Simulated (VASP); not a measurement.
# SmTa3Cl2 (P3m1) in VASP: notebook

Runs on SmTa3Cl2. Level: PBE. Tasks: single point.

Program: VASP 6.6.1. These are calculated values, not measurements. Logs are shortened: lines on timing, memory, paths and dates and some standing lists are left out, and cuts for length are marked.

### Step 1. The cell of the first run

Symmetry: P3m1, No. 156, trigonal system. Conventional cell: a = 4.841 Å, b = 4.841 Å, c = 6.884 Å, α = 90.00°, β = 90.00°, γ = 120.00°. Sm (site symmetry 3m) has 6 Cl at 2.80 to 3.00 Å and 5 Ta at 3.12 to 3.76 Å within 3.8 Å. Ta (site symmetry 3m) has 1 Cl at 2.45 Å and 6 Ta at 2.87 to 2.91 Å within 3.2 Å. Ta (site symmetry 3m) has 1 Cl at 2.52 Å and 6 Ta at 2.80 to 2.91 Å within 3.3 Å. Within 3.9 Å of Ta (site symmetry 3m) lie 6 Ta at 2.80 to 2.87 Å and 2 Sm at 3.12 to 3.76 Å and 3 Cl at 3.87 Å. Within 3.2 Å of Cl (site symmetry 3m) lie 1 Ta at 2.45 Å and 3 Sm at 2.80 Å and 3 Cl at 3.01 Å. Cl (site symmetry 3m) has 1 Ta at 2.52 Å and 3 Sm at 3.00 Å and 3 Cl at 3.01 Å within 3.3 Å.

### Step 2. Single point, PBE (23.29 Å³/atom)

INCAR reads:

```
PREC = Accurate
ENCUT = 500
EDIFF = 1E-6
ISMEAR = 0
SIGMA = 0.1
LREAL = False
LASPH = True
NELM = 200
ALGO = Normal
ISIF = 2
LWAVE = False
LCHARG = False
GGA = PE
NBANDS = 38
GGA_COMPAT = False
LMAXMIX = 6
```

KPOINTS reads:

```
Automatic mesh
0
Gamma
  6 6 6
```

POSCAR reads:

```
SmTa3Cl2
1.0
    4.8414482305      0.0000000000      0.0000000000
   -2.4207241153      4.1928171587      0.0000000000
    0.0000000000      0.0000000000      6.8836562256
Sm Ta Cl
1 3 2
Direct
    0.6666666667      0.3333333333      0.9395786472
    0.0000000000      0.0000000000      0.5789671941
    0.3333333333      0.6666666667      0.4625439607
    0.6666666667      0.3333333333      0.4862641967
    0.0000000000      0.0000000000      0.9355298176
    0.3333333333      0.6666666667      0.0971161838
```

Potentials or basis: VASP PAW PBE potentials, release 64 (Sm_3, Ta_pv, Cl), 4f in core.

Run with:

```sh
> cat potpaw_PBE.64/Sm_3/POTCAR potpaw_PBE.64/Ta_pv/POTCAR potpaw_PBE.64/Cl/POTCAR > POTCAR
> mpirun -np 1 vasp_std > vasp.out
```

OUTCAR:

```text
PREC = Accurate
   ENCUT = 500
   EDIFF = 1E-6
   ISMEAR = 0
   LREAL = False
   LASPH = True
   NELM = 200
   ISIF = 2
   GGA = PE

 ion  position               nearest neighbor table
   1  0.667  0.333  0.940-   5 2.80   5 2.80   5 2.80   6 3.00   6 3.00   6 3.00   4 3.12
   2  0.000  0.000  0.579-   5 2.45   4 2.87   4 2.87   4 2.87   3 2.91   3 2.91   3 2.91
   3  0.333  0.667  0.463-   6 2.52   4 2.80   4 2.80   4 2.80   2 2.91   2 2.91   2 2.91
   4  0.667  0.333  0.486-   3 2.80   3 2.80   3 2.80   2 2.87   2 2.87   2 2.87   1 3.12
   5  0.000  0.000  0.936-   2 2.45   1 2.80   1 2.80   1 2.80
   6  0.333  0.667  0.097-   3 2.52   1 3.00   1 3.00   1 3.00

  LATTYP: Found a hexagonal cell.
 ALAT       =     4.8414482305
 C/A-ratio  =     1.4218175839

  Lattice vectors:

 A1 = (   4.8414482305,   0.0000000000,   0.0000000000)
 A2 = (  -2.4207241153,   4.1928171587,   0.0000000000)
 A3 = (   0.0000000000,   0.0000000000,   6.8836562256)

Analysis of symmetry for initial positions (statically):
=====================================================================
 Subroutine PRICEL returns:
 Original cell was already a primitive cell.

 Routine SETGRP: Setting up the symmetry group for a
 hexagonal supercell.

 Subroutine GETGRP returns: Found  6 space group operations
 (whereof  6 operations were pure point group operations)
 out of a pool of 24 trial point group operations.

The static configuration has the point symmetry C_3v.

Analysis of symmetry for dynamics (positions and initial velocities):
=====================================================================
 Subroutine PRICEL returns:
 Original cell was already a primitive cell.

 Routine SETGRP: Setting up the symmetry group for a
 hexagonal supercell.

 Subroutine GETGRP returns: Found  6 space group operations
 (whereof  6 operations were pure point group operations)
 out of a pool of 24 trial point group operations.

The dynamic configuration has the point symmetry C_3v.

 Subroutine INISYM returns: Found  6 space group operations
 (whereof  6 operations are pure point group operations),
 and found     1 'primitive' translations

----------------------------------------------------------------------------------------

                                     Primitive cell

  volume of cell :     139.7335

  direct lattice vectors                    reciprocal lattice vectors
     4.841448231  0.000000000  0.000000000     0.206549766  0.119251563  0.000000000
    -2.420724115  4.192817159  0.000000000     0.000000000  0.238503126  0.000000000
[... 86 lines left out ...]
   ICHARG =      2    charge: 1-file 2-atom 10-const
   ISPIN  =      1    spin polarized calculation?
   LNONCOLLINEAR =      F non collinear calculations
   LSORBIT =      F    spin-orbit coupling
   LASPH  =      T    aspherical Exc in radial PAW
   ENCUT  =  500.0 eV  36.75 Ry    6.06 a.u.   8.83  8.83 12.55*2*pi/ulx,y,z
   NELM   =    200;   NELMIN=  2; NELMDL= -5     # of ELM steps
   EDIFF  = 0.1E-05   stopping-criterion for ELM
   LREAL  =      F    real-space projection
[... 7 lines left out ...]
   TEBEG  =    0.0;   TEEND  =   0.0 temperature during run
   PSTRESS=    0.0 pullay stress
   NELECT =      58.0000    total number of electrons
   NUPDOWN=      -1.0000    fix difference up-down
   EMIN   =  10.00;   EMAX   =-10.00  energy-range for DOS
   EFERMI =   0.00;   METHOD = LEGACY
   ISMEAR =     0;   SIGMA  =   0.10  broadening in eV -4-tet -1-fermi 0-gaus
   EFERMI_NEDOS =   21; number of points for ismear=-14 and -15
   IALGO  =     38    algorithm
   IMIX   =      4    mixing-type and parameters
     AMIX     =   0.40;   BMIX     =  1.00
     AMIX_MAG =   1.60;   BMIX_MAG =  1.00
  volume/ion in A,a.u.               =      23.29       157.16
  Fermi-wavevector in a.u.,A,eV,Ry     =   1.221192  2.307719 20.290511  1.491310
  Thomas-Fermi vector in A             =   2.356383
   LORBIT       =      0    0 simple, 1 ext, 2 COOP (PROOUT), +10 PAW based schemes
   GGA     = PE    functional components
   LHFCALC =     F    Hartree Fock is set to
   AEXX    =    0.0000 exact exchange contribution
   IVDW    =     0    specifies the selected vdW correction
   LEPSILON=     F    determine dielectric tensor
   LRPA    =     F    only Hartree local field effects (RPA)
 non-spin polarized calculation
 Gauss-broadening in eV      SIGMA  =   0.10
  energy-cutoff  :      500.00
  volume of cell :      139.73
 maximum number of plane-waves:      3607
 NGX is ok and might be reduce to    36
   NGX = 17   NGY = 17   NGZ = 25

 number of electron      58.0000004 magnetization

 Free energy of the ion-electron system (eV)
  ---------------------------------------------------
  ext. energy  EPLUGINS =         0.00000000
  ---------------------------------------------------
  free energy    TOTEN  =       -45.14191022 eV

  energy without entropy =      -45.11753196  energy(sigma->0) =      -45.12972109

 E-fermi :   4.4753     XC(G=0): -10.4457

 val. band max:        4.4470396534   @ k =   0.0000   0.3333   0.3333
 cond. band min:       4.4839918435   @ k =   0.3333   0.3333   0.5000
 fundamental gap:      0.0369521902
 Fermi energy:         4.4752734430

 k-point     1 :       0.0000    0.0000    0.0000
  band No.  band energies     occupation
      1     -37.5210      2.00000
      2     -30.0074      2.00000
      3     -29.9684      2.00000
      4     -29.8867      2.00000
      5     -29.8867      2.00000
      6     -29.7756      2.00000
[... 973 lines left out ...]
     37       7.5603      0.00000
     38       7.6729      0.00000

 [... further k-points ...]
[... 5 lines left out ...]
  --------------------------------------------------------------------------------------
  -------------------------------------------------------------------------------------
  Total       -1.3322427     -1.3322427     -1.3128015      0.0000000      0.0000000      0.0000000
  in kB      -15.2754339    -15.2754339    -15.0525216      0.0000000      0.0000000      0.0000000
  external PRESSURE =     -15.2011298 kB  Pullay stress =       0.0000000 kB

 VOLUME and BASIS-vectors are now :
 -----------------------------------------------------------------------------
  energy-cutoff  :      500.00
  volume of cell :      139.73
      direct lattice vectors                 reciprocal lattice vectors
     4.841448231  0.000000000  0.000000000     0.206549766  0.119251563  0.000000000
    -2.420724115  4.192817159  0.000000000     0.000000000  0.238503126  0.000000000
     0.000000000  0.000000000  6.883656226     0.000000000  0.000000000  0.145271636

 POSITION                                       TOTAL-FORCE (eV/Angst)
 -----------------------------------------------------------------------------------
      2.42072      1.39761      6.46774        -0.000000      0.000000      0.016388
      0.00000      0.00000      3.98541         0.000000     -0.000000     -0.018028
     -0.00000      2.79521      3.18399         0.000000     -0.000000      0.001974
      2.42072      1.39761      3.34728         0.000000     -0.000000     -0.001376
      0.00000      0.00000      6.43987        -0.000000     -0.000000      0.013400
     -0.00000      2.79521      0.66851         0.000000     -0.000000     -0.012358
 -----------------------------------------------------------------------------------
    total drift:                                0.000000      0.000000     -0.000210

  FREE ENERGIE OF THE ION-ELECTRON SYSTEM (eV)
  ---------------------------------------------------
  free  energy   TOTEN  =       -45.1419102250 eV

  energy  without entropy=      -45.1175319571  energy(sigma->0) =      -45.12972109
```

It took 74 s on 1 thread of Intel Xeon Platinum 8559C (Emerald Rapids), shared host; peak memory 0.34 GiB.

What came out:

```
Free energy            : -45.1419 eV
Pressure               : -1.5 GPa
Largest force          : 0.018 eV/Å
Band gap on the k mesh : zero (bands 29 and 30 overlap by 0.77 eV)
```

Forces in eV/Å, atoms in the order of the input:
```
Sm   0.000  0.000  0.016
Ta   0.000  0.000 -0.018
Ta   0.000  0.000  0.002
Ta   0.000  0.000 -0.001
Cl   0.000  0.000  0.013
Cl   0.000  0.000 -0.012
```

Caveat: spin-orbit coupling is left out, which moves the levels of the heavy elements; the 4f electrons are frozen in the core, so they carry no moment and show no levels; the run has no spin polarisation.

(Continued in part 2 of 2.)

The gap in the log of VASP goes by the Fermi energy; the results here count the filled bands.